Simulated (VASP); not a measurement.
# InBiO2 (Pmmm) in VASP: a series of runs

The runs below take InBiO2 through single point, with PBE.

Everything below comes from runs of VASP 6.6.1. Logs are shortened: lines on timing, memory, paths and dates and some standing lists are left out, and cuts for length are marked.

### 1 The cell of the first run

It takes space group Pmmm (No. 47, orthorhombic). Conventional cell: a = 3.204 Å, b = 4.514 Å, c = 6.545 Å, α = 90.00°, β = 90.00°, γ = 90.00°. In (site symmetry mmm) has 2 In at 3.20 Å and 2 Bi at 3.27 Å and 4 O at 3.37 Å within 4.2 Å. Within 3.3 Å of Bi (site symmetry mmm) lie 4 O at 2.38 Å and 2 Bi at 3.20 Å and 2 In at 3.27 Å. Within 2.0 Å of O (site symmetry mm2) lie 1 O at 1.53 Å.

The cell was generated, and may not be a known phase.

### 2 Single point, PBE

Input file INCAR:

```
SYSTEM = InBiO2
ALGO = Normal
EDIFF = 1E-6
ENCUT = 600
GGA = PE
GGA_COMPAT = .FALSE.
ISIF = 2
ISMEAR = 0
LASPH = .TRUE.
LCHARG = .TRUE.
LELF = .TRUE.
LREAL = .FALSE.
LVHAR = .TRUE.
LWAVE = .FALSE.
NBANDS = 28
NELM = 120
PREC = Accurate
SIGMA = 0.15
```

Input file KPOINTS:

```
k-points
0
G
  5 3 3
  0 0 0
```

Input file POSCAR:

```
InBiO2
1.0
    3.2039948666      0.0000000000      0.0000000000
    0.0000000000      4.5144116563      0.0000000000
    0.0000000000      0.0000000000      6.5453535684
In Bi O
1 1 2
Direct
    0.5000000000      0.5000000000      0.5000000000
    0.5000000000      0.5000000000      0.0000000000
    0.5000000000      0.0000000000      0.1170594501
    0.5000000000      0.0000000000      0.8829405499
```

Potentials or basis: VASP PAW PBE potentials, release 64 (In_d, Bi_d, O).

The run is started by

```
$ cat potpaw_PBE.64/In_d/POTCAR potpaw_PBE.64/Bi_d/POTCAR potpaw_PBE.64/O/POTCAR > POTCAR
$ mpirun -np 1 vasp_std > vasp.out
```

OUTCAR:

```text
SYSTEM = InBiO2
   EDIFF = 1E-6
   ENCUT = 600
   GGA = PE
   ISIF = 2
   ISMEAR = 0
   LASPH = .TRUE.
   LREAL = .FALSE.
   NELM = 120
   PREC = Accurate

 ion  position               nearest neighbor table
   1  0.500  0.500  0.500-   2 3.27   2 3.27
   2  0.500  0.500  0.000-   3 2.38   4 2.38   3 2.38   4 2.38   1 3.27   1 3.27
   3  0.500  0.000  0.117-   4 1.53   2 2.38   2 2.38
   4  0.500  0.000  0.883-   3 1.53   2 2.38   2 2.38

  LATTYP: Found a simple orthorhombic cell.
 ALAT       =     3.2039948666
 B/A-ratio  =     1.4089946596
 C/A-ratio  =     2.0428726764

  Lattice vectors:

 A1 = (   3.2039948666,   0.0000000000,   0.0000000000)
 A2 = (   0.0000000000,   4.5144116563,   0.0000000000)
 A3 = (   0.0000000000,   0.0000000000,   6.5453535684)

Analysis of symmetry for initial positions (statically):
=====================================================================
 Subroutine PRICEL returns:
 Original cell was already a primitive cell.

 Routine SETGRP: Setting up the symmetry group for a
 simple orthorhombic supercell.

 Subroutine GETGRP returns: Found  8 space group operations
 (whereof  8 operations were pure point group operations)
 out of a pool of  8 trial point group operations.

The static configuration has the point symmetry D_2h.

Analysis of symmetry for dynamics (positions and initial velocities):
=====================================================================
 Subroutine PRICEL returns:
 Original cell was already a primitive cell.

 Routine SETGRP: Setting up the symmetry group for a
 simple orthorhombic supercell.

 Subroutine GETGRP returns: Found  8 space group operations
 (whereof  8 operations were pure point group operations)
 out of a pool of  8 trial point group operations.

The dynamic configuration has the point symmetry D_2h.

 Subroutine INISYM returns: Found  8 space group operations
 (whereof  8 operations are pure point group operations),
 and found     1 'primitive' translations

----------------------------------------------------------------------------------------

                                     Primitive cell

  volume of cell :      94.6730

  direct lattice vectors                    reciprocal lattice vectors
[... 73 lines left out ...]
   LNONCOLLINEAR =      F non collinear calculations
   LSORBIT =      F    spin-orbit coupling
   LASPH  =      T    aspherical Exc in radial PAW
   ENCUT  =  600.0 eV  44.10 Ry    6.64 a.u.   6.40  9.02 13.07*2*pi/ulx,y,z
   NELM   =    120;   NELMIN=  2; NELMDL= -5     # of ELM steps
   EDIFF  = 0.1E-05   stopping-criterion for ELM
   LREAL  =      F    real-space projection
   EDIFFG = 0.1E-04   stopping-criterion for IOM
   NSW    =      0    number of steps for IOM
   IBRION =     -1    ionic relax: 0-MD 1-quasi-New 2-CG
   NFREE  =      0    steps in history (QN), initial steepest desc. (CG)
   ISIF   =      2    stress and relaxation
   ISYM   =      2    0-nonsym 1-usesym 2-fastsym
   POTIM  = 0.5000    time-step for ionic-motion
   TEBEG  =    0.0;   TEEND  =   0.0 temperature during run
   PSTRESS=    0.0 pullay stress
   NELECT =      40.0000    total number of electrons
   NUPDOWN=      -1.0000    fix difference up-down
   EMIN   =  10.00;   EMAX   =-10.00  energy-range for DOS
   EFERMI =   0.00;   METHOD = LEGACY
   ISMEAR =     0;   SIGMA  =   0.15  broadening in eV -4-tet -1-fermi 0-gaus
   EFERMI_NEDOS =   21; number of points for ismear=-14 and -15
   IALGO  =     38    algorithm
   IMIX   =      4    mixing-type and parameters
     AMIX     =   0.40;   BMIX     =  1.00
     AMIX_MAG =   1.60;   BMIX_MAG =  1.00
  volume/ion in A,a.u.               =      23.67       159.72
  Fermi-wavevector in a.u.,A,eV,Ry     =   1.228437  2.321409 20.531965  1.509057
  Thomas-Fermi vector in A             =   2.363362
   LORBIT       =      0    0 simple, 1 ext, 2 COOP (PROOUT), +10 PAW based schemes
   GGA     = PE    functional components
   LHFCALC =     F    Hartree Fock is set to
   AEXX    =    0.0000 exact exchange contribution
   IVDW    =     0    specifies the selected vdW correction
   LEPSILON=     F    determine dielectric tensor
   LRPA    =     F    only Hartree local field effects (RPA)
 non-spin polarized calculation
 Gauss-broadening in eV      SIGMA  =   0.15
  energy-cutoff  :      600.00
  volume of cell :       94.67
 maximum number of plane-waves:      3178
 NGX is ok and might be reduce to    28

 number of electron      39.9999997 magnetization

 Free energy of the ion-electron system (eV)
  ---------------------------------------------------
  ext. energy  EPLUGINS =         0.00000000
  ---------------------------------------------------
  free energy    TOTEN  =       -16.19158739 eV

  energy without entropy =      -16.17433871  energy(sigma->0) =      -16.18296305

 E-fermi :   4.4381     XC(G=0):  -8.9274

 val. band max:        4.2279695235   @ k =   0.4000   0.0000   0.3333
 cond. band min:       4.5206383079   @ k =   0.4000   0.3333   0.3333
 fundamental gap:      0.2926687844
 Fermi energy:         4.4381172968

 k-point     1 :       0.0000    0.0000    0.0000
  band No.  band energies     occupation
      1     -19.4404      2.00000
      2     -19.0587      2.00000
      3     -18.9228      2.00000
      4     -18.9094      2.00000
      5     -18.8793      2.00000
      6     -16.8034      2.00000
[... 361 lines left out ...]
     27      10.5952      0.00000
     28      10.9096      0.00000

------------------------ aborting loop because EDIFF is reached ----------------------------------------

  FORCE on cell =-STRESS in cart. coord.  units (eV):
  Direction    XX          YY          ZZ          XY          YZ          ZX
  --------------------------------------------------------------------------------------
  -------------------------------------------------------------------------------------
  Total       -0.0165953     -0.0274255      0.3268272      0.0000000      0.0000000      0.0000000
  in kB       -0.2808474     -0.4641295      5.5309883      0.0000000      0.0000000      0.0000000
  external PRESSURE =       1.5953371 kB  Pullay stress =       0.0000000 kB

 VOLUME and BASIS-vectors are now :
 -----------------------------------------------------------------------------
  energy-cutoff  :      600.00
  volume of cell :       94.67
      direct lattice vectors                 reciprocal lattice vectors
     3.203994867  0.000000000  0.000000000     0.312110363  0.000000000  0.000000000
     0.000000000  4.514411656  0.000000000     0.000000000  0.221512807  0.000000000
     0.000000000  0.000000000  6.545353568     0.000000000  0.000000000  0.152780135

 POSITION                                       TOTAL-FORCE (eV/Angst)
 -----------------------------------------------------------------------------------
      1.60200      2.25721      3.27268         0.000000     -0.000000      0.000000
      1.60200      2.25721      0.00000         0.000000     -0.000000      0.000000
      1.60200      0.00000      0.76620         0.000000      0.000000      0.153535
      1.60200      0.00000      5.77916         0.000000     -0.000000     -0.153535
 -----------------------------------------------------------------------------------
    total drift:                                0.000000      0.000000     -0.000000

  FREE ENERGIE OF THE ION-ELECTRON SYSTEM (eV)
  ---------------------------------------------------
  free  energy   TOTEN  =       -16.1915873949 eV

  energy  without entropy=      -16.1743387094  energy(sigma->0) =      -16.18296305
```

stdout:

```text
POSCAR found type information on POSCAR InBiO
 POSCAR found :  3 types and       4 ions
 scaLAPACK will be used
 LDA part: xc-table for (Slater+PW92), standard interpolation
 POSCAR, INCAR and KPOINTS ok, starting setup
 FFT: planning ... GRIDC
 FFT: planning ... GRID_SOFT
 FFT: planning ... GRID
 WAVECAR not read
 entering main loop
```

Wall time 23 s (1 thread of Intel Xeon 8481C, shared host); peak memory 0.24 GiB.

What came out:

```
Free energy            : -16.1916 eV
Pressure               : 0.2 GPa
Largest force          : 0.154 eV/Å
Band gap on the k mesh : zero (bands 20 and 21 overlap by 1.26 eV)
```

Forces on the atoms (eV/Å):
```
In   0.000  0.000  0.000
Bi   0.000  0.000  0.000
O    0.000  0.000  0.154
O    0.000  0.000 -0.154
```

Caveat: the k points lie up to 0.46 Å⁻¹ apart, too coarse for converged energies and pressures of a metal; spin-orbit coupling is left out, which moves the levels of the heavy elements.

### 3 Single point, PBE

This run uses another cell than the first one, of 18.96 Å³/atom.

Input file INCAR:

```
SYSTEM = InBiO2
  PREC = Accurate
  ENCUT = 600
  EDIFF = 1E-6
  ISMEAR = 0
  SIGMA = 0.15
  LREAL = .False.
  LASPH = .True.
  NELM = 120
  ALGO = Normal
  ISIF = 2
  LWAVE = .False.
  LCHARG = .False.
  GGA = PE
  NBANDS = 28
  GGA_COMPAT = .False.
```

Input file KPOINTS:

```
Automatic mesh
0
Gamma
  4 4 3
  0 0 0
```

Input file POSCAR:

```
InBiO2
1.0
    3.6687350734      0.0000000000      0.0000000000
    0.0000000000      3.3996759263      0.0000000000
    0.0000000000      0.0000000000      6.0812550804
In Bi O
1 1 2
Direct
    0.0000000000      0.0000000000      0.0000000000
    0.5000000000      0.5000000000      0.5000000000
    0.0000000000      0.5000000000      0.2384390849
    0.0000000000      0.5000000000      0.7615609151
```

Potentials or basis: VASP PAW PBE potentials, release 64 (In_d, Bi_d, O).

The run is started by

```
$ cat potpaw_PBE.64/In_d/POTCAR potpaw_PBE.64/Bi_d/POTCAR potpaw_PBE.64/O/POTCAR > POTCAR
$ mpirun -np 1 vasp_std > vasp.out
```

Run time: 30 s. Hardware: 1 thread of Intel Xeon 8481C, shared host; peak memory 0.22 GiB.

The run converged. Its results:

```yaml
Free_energy: -19.8129 eV
Pressure: 0.3 GPa
Largest_force: 0.023 eV/Å
Band_gap_on_the_k_mesh: zero (bands 20 and 21 overlap by 0.43 eV)
```

Forces in eV/Å, atoms in the order of the input:
```
In   0.000  0.000  0.000
Bi   0.000  0.000  0.000
O    0.000  0.000  0.023
O    0.000  0.000 -0.023
```

Stress tensor (GPa, compression positive):
```
0.48 0.00 0.00
0.00 0.24 0.00
0.00 0.00 0.11
```

Levels at points of the mesh, in eV from the Fermi level:
```csv
k point,band 17,band 18,band 19,band 20,band 21,band 22,band 23,band 24
"(0.00, 0.00, 0.00)",-3.77,-3.26,-2.80,-0.27,-0.12,3.58,3.99,5.94
"(0.50, 0.00, 0.00)",-3.59,-3.21,-2.77,-1.15,0.66,2.91,3.74,4.04
"(0.00, 0.50, 0.00)",-4.10,-3.22,-3.14,-2.74,0.74,2.29,4.74,5.10
"(0.50, 0.50, 0.00)",-4.91,-3.15,-2.64,-2.24,0.93,2.26,2.75,4.71
```

Caveat: the k points lie up to 0.46 Å⁻¹ apart; spin-orbit coupling is left out, which moves the levels of the heavy elements.

The gap in the log of VASP goes by the Fermi energy; the results here count the filled bands.